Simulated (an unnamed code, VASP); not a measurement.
**MgCd2Te3: VASP beside the unnamed code**

File INCAR:

```
  PREC = Accurate
  ENCUT = 520
  EDIFF = 1E-6
  ISMEAR = 0
  SIGMA = 0.02
  LREAL = False
  LASPH = True
  NELM = 100
  ALGO = Normal
  ISIF = 2
  LWAVE = False
  LCHARG = False
  GGA = PE
  NBANDS = 31
```

File KPOINTS:

```
regular mesh
0
Gamma
  8 8 8
```

File POSCAR:

```
MgCd2Te3
1.0
   -2.3303983497      2.3303983497      9.8408539255
    2.3303983497     -2.3303983497      9.8408539255
    2.3303983497      2.3303983497     -9.8408539255
Mg Cd Te
1 2 3
Direct
    0.0000000000      0.0000000000      0.0000000000
    0.3343730141      0.3343730141      0.0000000000
    0.6656269859      0.6656269859      0.0000000000
    0.9191785197      0.4191785197      0.5000000000
    0.5808214803      0.0808214803      0.5000000000
    0.2500000000      0.7500000000      0.5000000000
```

Input for the unnamed code:

```yaml
crystal:
  lattice:
    - [-2.3303983497, 2.3303983497, 9.8408539255]
    - [2.3303983497, -2.3303983497, 9.8408539255]
    - [2.3303983497, 2.3303983497, -9.8408539255]
  atoms:
    - { symbol: Mg, position: [0.0, 0.0, 0.0] }
    - { symbol: Cd, position: [0.3343730141, 0.3343730141, 0.0] }
    - { symbol: Cd, position: [0.6656269859, 0.6656269859, 0.0] }
    - { symbol: Te, position: [0.9191785197, 0.4191785197, 0.5] }
    - { symbol: Te, position: [0.5808214803, 0.0808214803, 0.5] }
    - { symbol: Te, position: [0.25, 0.75, 0.5] }
basis:
  ecutwfc: 420
kpoints:
  mp_grid: { grid: [8, 8, 8] }
  band_path: { path: [VBM, CBM], npoints: 2 }
hamiltonian:
  xc: pbe
scf:
  occupations: { method: gaussian, width: 0.02 }
output:
  forces: false
  stress: false
  eigenvalues: true
checkpoint:
  read: start.run
  write: ck
  compress: false
  write_wavefunctions: false
  write_every: 100000
```

Alike in both runs: task single point; functional PBE; k mesh 8 × 8 × 8; occupations gaussian, width 0.02 eV; no spin polarisation.

|  | VASP | unnamed code |
| --- | --- | --- |
| version | VASP 6.6.1 | unnamed code |
| potentials or method | VASP PAW PBE potentials, release 64 (Mg, Cd, Te) | scalar-relativistic, plane waves, PAW |
| plane-wave cutoff (eV) | 520 | 420 |
| valence electrons in the cell | 44 | 98 |

|  | VASP | unnamed code | unnamed code less VASP |
| --- | --- | --- | --- |
| gap on the k mesh at the Fermi level (eV) | 1.10 | 1.10 | +0.004 |
| least direct gap on the mesh (eV) | 1.10 | 1.10 | +0.004 |

The functional is the same, so the differences come from potentials, cutoffs and numerics. VASP's potentials hold 44 valence electrons a cell and the unnamed code's 98, so a difference there can come from the potentials and not from the codes.

Spin-orbit coupling is off throughout.

How long it took:

- unnamed code: 73 s of wall time on 1 thread of an Intel Xeon 6975P-C (Granite Rapids), started by `dft run input.yaml --threads 1 --pin off --max-ram 2560MiB --backend cpu --events-out ev --progress --plain --runs-dir out`.

Each time is that of a single run on a host shared with other jobs, which can slow it. A run may also have computed things that aren't shown. The unnamed code was a development build.
